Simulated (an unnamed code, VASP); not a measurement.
# Two plane-wave programs on HfN

```
Hf N
1.0
     0.00000    2.15443    2.15443
     2.15443    0.00000    2.15443
     2.15443    2.15443    0.00000
Hf N
1 1
Direct
  0.00000 0.00000 0.00000
  0.50000 0.50000 0.50000
```

Alike in both runs: task relaxation of cell and atoms; functional PBE; k mesh 16 × 16 × 16; occupations fermi-dirac, width 0.05 eV; no spin polarisation.

|  | VASP | unnamed code |
| --- | --- | --- |
| version | VASP 6.6.1 | unnamed code |
| potentials or method | VASP PAW PBE potentials, release 64 (Hf_pv, N) | PAW with the unnamed code's default frozen-core files, scalar-relativistic |
| plane-wave cutoff (eV) | 600 | 420 |
| valence electrons in the cell | 15 | 31 |

|  | VASP | unnamed code | unnamed code less VASP |
| --- | --- | --- | --- |
| relaxed volume (Å³/atom) | 11.65 | 11.76 | +0.104 |
| relaxed cell length with the largest relative difference (Å) | 3.206 | 3.216 | +0.0095 |

VASP's potentials hold 15 valence electrons a cell and the unnamed code's 31, so a difference there can come from the potentials and not from the codes.

Neither program's run includes spin-orbit coupling. Noted on VASP's run: the volume moved by over 15 %.

How long it took:

- unnamed code: 24 s of wall time on 1 thread of an Intel Xeon Platinum 8375C (Ice Lake), started by `dft run input.yaml --threads 1 --pin off --max-ram 3584MiB --backend cpu --events-out ev --progress --plain --runs-dir out`.

Each time is that of a single run on a host shared with other jobs, which can slow it. The unnamed code's time covers its whole relaxation, of 8 steps. The unnamed code was a development build. These times show the scale of the cost.
